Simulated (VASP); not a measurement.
Input of a VASP 6.6.1 run:

Contents of INCAR:

```
PREC     = Accurate       # precision mode
ENCUT    = 600            # plane-wave cutoff, eV
EDIFF    = 1E-6           # SCF threshold, eV
ISMEAR   = 0              # smearing method
SIGMA    = 0.02           # smearing width, eV
LREAL    = False          # projectors in reciprocal space
LASPH    = True           # aspherical terms in the spheres
NELM     = 120            # most SCF steps
ALGO     = Normal         # electronic algorithm
ISIF     = 2              # what is computed and relaxed
LWAVE    = False          # write WAVECAR
LCHARG   = True           # write CHGCAR
LELF     = True           # ELF
LVHAR    = True         
NBANDS   = 19             # bands
GGA_COMPAT= False
```

KPOINTS

```
regular mesh
0
Gamma
  6 6 6
```

File POSCAR:

```
ZrO2
1.0
    0.0000000000      2.5132563593      2.5132563593
    2.5132563593      0.0000000000      2.5132563593
    2.5132563593      2.5132563593      0.0000000000
Zr O
1 2
Direct
    0.0000000000      0.0000000000      0.0000000000
    0.2500000000      0.2500000000      0.2500000000
    0.7500000000      0.7500000000      0.7500000000
```

Potentials or basis: VASP PAW LDA potentials, release 64 (Zr_sv, O).

The run is started by

```bash
$ cat potpaw_LDA.64/Zr_sv/POTCAR potpaw_LDA.64/O/POTCAR > POTCAR
$ mpirun -np 1 vasp_std > vasp.out
```

(1) What does it give for the band gap on the k mesh?

(2) Predict the pressure.

Results:

(1) 3.33 eV (least direct gap 3.79 eV).

(2) 0.5 GPa.

Cost: the LDA single point behind this (3 atoms in its input) needed 13 s of wall time on one MPI rank of Intel Xeon 8259CL. The host was shared with other jobs.
